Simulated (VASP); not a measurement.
PtSe2, 3 atoms in the cell. Symmetry: P-3m1, No. 164, trigonal system. The conventional cell has a = 3.616 Å, b = 3.616 Å, c = 4.355 Å, α = 90.00°, β = 90.00°, γ = 120.00°. Pt (site symmetry -3m) has 6 Se at 2.42 Å within 3.2 Å. Within 3.3 Å of Se (site symmetry 3m) lie 3 Pt at 2.42 Å and 6 Se at 2.82 to 3.22 Å. 

```yaml
Program: VASP 6.6.1
Task: relaxation of cell and atoms
Functional: PBE
Potentials_or_basis: VASP PAW PBE potentials, release 64 (Pt, Se)
Cutoff: 600 eV
k_mesh: 12 × 12 × 10
Occupations: gaussian, width 0.1 eV
Spin: no spin polarisation
Target_pressure: 30 GPa
Dipole_correction: no
Further_INCAR_settings: ALGO = Normal; EDIFF = 1e-07; IBRION = 2; EDIFFG = -0.008; NSW = 70; ISIF = 3
```

Potentials or basis: VASP PAW PBE potentials, release 64 (Pt, Se).

Launch:

```sh
$ cat potpaw_PBE.64/Pt/POTCAR potpaw_PBE.64/Se/POTCAR > POTCAR
$ mpirun -np 1 vasp_std > vasp.out
```

Hardware: 1 thread of Intel(R) Xeon(R) Platinum 8375C CPU @ 2.90GHz (Ice Lake) (shared host).

Q: Estimate the wall time of this run.

A: Run time: 14 min on 1 thread of Intel(R) Xeon(R) Platinum 8375C CPU @ 2.90GHz (Ice Lake), on a shared host, peak memory 0.3 GiB. Counts: scf iterations 79, k points 162, ion steps 10.
